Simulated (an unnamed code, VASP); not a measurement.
ScAl4: VASP beside the unnamed code

Contents of INCAR:

```
SYSTEM = ScAl4
PREC     = Accurate       ! precision mode
ENCUT    = 600            ! plane-wave cutoff, eV
EDIFF    = 1E-7           ! SCF threshold, eV
ISMEAR   = 0              ! smearing method
SIGMA    = 0.1            ! smearing width, eV
LREAL    = .False.        ! projectors in reciprocal space
LASPH    = .True.         ! aspherical terms in the spheres
NELM     = 150            ! most SCF steps
ALGO     = Normal         ! electronic algorithm
ISIF     = 3              ! what is computed and relaxed
LWAVE    = .False.        ! write WAVECAR
LCHARG   = .False.        ! write CHGCAR
LMAXMIX  = 4              ! l up to which the mixer works
LDAU     = .True.         ! DFT+U
LDAUTYPE = 2            
LDAUL    = 2 -1           ! shell
LDAUU    = 8 0            ! U, eV
LDAUJ    = 0 0          
LDAUPRINT= 1            
GGA      = PE             ! functional
IBRION   = 2              ! ionic algorithm
NSW      = 100            ! ionic steps
EDIFFG   = -0.01          ! ionic threshold
```

File KPOINTS:

```
regular mesh
0
Gamma
  8 8 8
  0 0 0
```

File POSCAR:

```
ScAl4
1.0
    5.2668370842      0.0000000000      0.0000000000
    0.0000000000      5.2668370842      0.0000000000
    0.0000000000      0.0000000000      5.2668370842
Sc Al
1 4
Direct
    0.5000000000      0.5000000000      0.5000000000
    0.0000000000      0.0000000000      0.0000000000
    0.0000000000      0.5000000000      0.5000000000
    0.5000000000      0.0000000000      0.5000000000
    0.5000000000      0.5000000000      0.0000000000
```

Input for the unnamed code:

```yaml
crystal:
  lattice:
    - [5.2668370842, 0.0, 0.0]
    - [0.0, 5.2668370842, 0.0]
    - [0.0, 0.0, 5.2668370842]
  atoms:
    - { symbol: Sc, position: [0.5, 0.5, 0.5] }
    - { symbol: Al, position: [0.0, 0.0, 0.0] }
    - { symbol: Al, position: [0.0, 0.5, 0.5] }
    - { symbol: Al, position: [0.5, 0.0, 0.5] }
    - { symbol: Al, position: [0.5, 0.5, 0.0] }
basis:
  ecutwfc: 420
kpoints:
  mp_grid: { grid: [8, 8, 8] }
hamiltonian:
  xc: pbe
  hubbard: { sites: [{ species: Sc, l: d, u_eff: 8.0 }], double_counting: fll }
scf:
  occupations: { method: gaussian, width: 0.1 }
output:
  forces: true
  eigenvalues: true
  stress: true
relax:
  adjacent_minimum: "off"
  f_tol: 0.01
  max_steps: 80
  cell: { stress_tol: 0.05 }
```

Alike in both runs: task relaxation of cell and atoms; functional PBE; k mesh 8 × 8 × 8; occupations gaussian, width 0.1 eV; no spin polarisation; Hubbard terms Sc d U = 8.0 eV.

|  | VASP | unnamed code |
| --- | --- | --- |
| version | VASP 6.6.1 | unnamed code |
| potentials or method | VASP PAW PBE potentials, release 64 (Sc_sv, Al) | scalar-relativistic, plane waves, PAW |
| plane-wave cutoff (eV) | 600 | 420 |
| valence electrons in the cell | 23 | 23 |

```csv
,VASP,unnamed code,unnamed code less VASP
"gap on the k mesh at the Fermi level, each at its own relaxed structure (eV)",none,none,-
relaxed volume (Å³/atom),33.30,33.86,+0.561
relaxed length of the cell vector where the two differ most in proportion (Å),5.501,5.532,+0.0307
```

The programs project onto different local orbitals, so the same U acts differently, and such runs can settle in different states. A gap of «none» marks a metal or a gap that the smearing closes. The unnamed code's warnings: filled band counts differ across k points.

Cost of the runs:

|  | VASP | unnamed code |
| --- | --- | --- |
| wall time | not given | 35 s |
| run on | 1 core | 1 thread |
| processor | Intel Xeon Platinum 8259CL (Skylake/Cascade Lake) | Intel Xeon Platinum 8375C (Ice Lake) |
| launch command | `mpirun -np 1 vasp_std > vasp.out` | `dft run input.yaml --threads 1 --pin off --max-ram 2048MiB --backend cpu --events-out ev --progress --plain --runs-dir out` |

Each time is that of a single run on a shared host, so it is rough. The unnamed code's time covers its whole relaxation, of 5 steps. The unnamed code was a development build.
